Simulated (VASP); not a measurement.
Runs of VASP 6.6.1 on Si2Mo. The structure is that of space group I4/mmm (No. 139), or close to it. The cells are those of the table. 

```csv
cell,gap on the mesh (eV),pressure (GPa),largest force (eV/Å)
"a = 4.573 Å, angles 138.7, 138.7, 59.9°, 3 atoms",none,(c),0.35
"a = 4.682 Å, angles 138.7, 138.7, 59.9°, 3 atoms",none,-18.6,0.44
"a = 4.497 Å, angles 138.7, 138.7, 59.9°, 3 atoms",none,3.3,0.28
"a = 4.610 Å, angles 138.7, 138.7, 59.9°, 3 atoms",none,-11.6,0.39
"a = 4.419 Å, angles 138.7, 138.7, 59.9°, 3 atoms",none,17.3,0.19
"a = 4.646 Å, angles 138.7, 138.7, 59.9°, 3 atoms",none,(a),0.42
"a = 4.535 Å, angles 138.7, 138.7, 59.9°, 3 atoms",none,(b),0.32
"a = 4.379 Å, angles 138.7, 138.7, 59.9°, 3 atoms",none,25.8,0.15
```

Alike in all rows: task single point; level PBEsol; potentials or basis VASP PAW PBE potentials, release 64 (Si, Mo_sv); no spin polarisation; k mesh 15 × 15 × 15; cutoff (eV) 520; smearing fermi-dirac 0.1 eV.

**Question.** Estimate the missing entries.

**Answer.** (a) -15.3; (b) -2.3; (c) -7.3.

Caveats: the PAW data sets were made with another functional, which shifts forces and pressure a little; the cell stands under tension (at least some runs); the cell stands under pressure (at least some runs).

A k mesh can miss the band edges, and the runs leave out spin-orbit coupling on Mo.

A gap of «none» marks levels without a gap at the run's occupations.

Cost: 8 timed runs behind this (PBEsol single point; inputs of 3 atoms) took 1.8 to 2.9 min of wall time each (median 2.7 min), on one MPI rank of AMD EPYC 9R45 (Zen 5) or Intel Xeon 6975P-C (Granite Rapids). Launch command: `mpirun -np 1 vasp_std > vasp.out`. The hosts were shared, so the times are rough.
